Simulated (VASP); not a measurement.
**Au: single point with r2SCAN**

The system is Au.

```
Au
1.0
    -1.57222    1.65837    1.65837
     1.65837   -1.57222    1.65837
     1.65837    1.65837   -1.57222
Au
1
Direct
  0.00000 0.00000 0.00000
```

This cell differs from its parent crystal: ratio of the length along [111] to the lengths across it x 1.08, volume and fractional coordinates fixed.

- Program: VASP 6.6.1
- Task: single point
- Functional: r2SCAN
- Potentials or basis: VASP PAW PBE potentials, release 64 (Au)
- Cutoff: 520 eV
- k mesh: 22 × 22 × 22
- Occupations: gaussian, width 0.15 eV
- Spin: no spin polarisation
- Dipole correction: no
- Further INCAR settings: ALGO = Normal; EDIFF = 1e-06; NBANDS = 12

```json
{
 "Pressure": "-3.3 GPa",
 "Band gap on the k mesh": "zero (an odd number of electrons rules out a gap without spin polarisation)"
}
```

Stress tensor (GPa, compression positive):
```
-3.31 -1.34 -1.34
-1.34 -3.31 -1.34
-1.34 -1.34 -3.31
```

Levels at points of the mesh, in eV from the Fermi level:
```tsv
k point	band 1	band 2	band 3	band 4	band 5	band 6	band 7	band 8	band 9	band 10
(0.00, 0.00, 0.00)	-9.37	-5.10	-5.10	-4.24	-2.94	-2.94	16.85	16.85	18.29	22.45
(0.50, 0.00, 0.00)	-7.01	-5.92	-3.01	-2.71	-1.77	-0.43	2.85	13.37	14.52	22.03
(0.50, 0.50, 0.00)	-6.87	-5.70	-3.19	-3.00	-1.40	0.14	3.91	11.84	14.62	20.49
(0.50, 0.50, 0.50)	-6.54	-6.54	-2.43	-1.66	-1.66	6.53	6.53	6.83	9.47	16.05
```

Wall time 6.8 min on 1 thread of Intel Xeon 8259CL, with other jobs on the host, peak memory 0.33 GiB.

Caveat: the cell stands under tension; the PAW data sets were made with another functional, which shifts forces and pressure a little; spin-orbit coupling is left out, which moves the levels of the heavy elements.
